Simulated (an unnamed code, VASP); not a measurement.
# MnWCl3 in VASP and in the unnamed code

```xyz
5
Lattice="4.9521 0.0000 0.0000 0.0000 4.9521 0.0000 0.0000 0.0000 4.9521" Properties=species:S:1:pos:R:3 pbc="T T T"
Mn    0.0000    0.0000    0.0000
W     2.4761    2.4761    2.4761
Cl    0.0000    2.4761    2.4761
Cl    2.4761    0.0000    2.4761
Cl    2.4761    2.4761    0.0000
```

Change from the starting cell: species swapped into the ErBRh3 type (Pm-3m, No. 221).

Alike in both runs: functional PBE; k mesh 8 × 8 × 8; occupations gaussian, width 0.1 eV; collinear spin.

The unnamed code relaxed the structure, and its values are those at the end. VASP's run is a single point on that final structure, the one shown.

|  | VASP | unnamed code |
| --- | --- | --- |
| version | VASP 6.6.1 | unnamed code |
| potentials or method | VASP PAW PBE potentials, release 64 (Mn_pv, W_sv, Cl) | scalar-relativistic, plane waves, PAW |
| plane-wave cutoff (eV) | 520 | 420 |
| valence electrons in the cell | 48 | 50 |

The unnamed code gave:

- gap on the k mesh at the Fermi level (eV): none
- pressure (GPa): 0.0
- net moment per atom (μB): 0.57
- size of the moment on the site where the two differ most (μB): 5.19

**Question.** Which values does VASP return?

**Answer.** gap on the k mesh at the Fermi level (eV): none; pressure (GPa): 0.1; net moment per atom (μB): 0.57; size of the moment on the site where the two differ most (μB): 4.71.

Site moments also hang on the region over which each program counts them. A gap of «none» marks a metal or a gap that the smearing closes. VASP's potentials hold 48 valence electrons a cell and the unnamed code's 50, so a difference there can come from the potentials and not from the codes. The unnamed code's warnings: given moment on shells.

Spin-orbit coupling is off throughout.

How long it took:

- unnamed code: 58 s of wall time on 1 thread of an Arm Neoverse V2, started by `dft run input.yaml --threads 1 --pin off --max-ram 2048MiB --backend cpu --events-out ev --progress --plain --runs-dir out`.

Each time is that of a single run on a host shared with other jobs, which can slow it. The unnamed code's time covers its whole relaxation, of 2 steps. The unnamed code was a development build. These times show the scale of the cost.
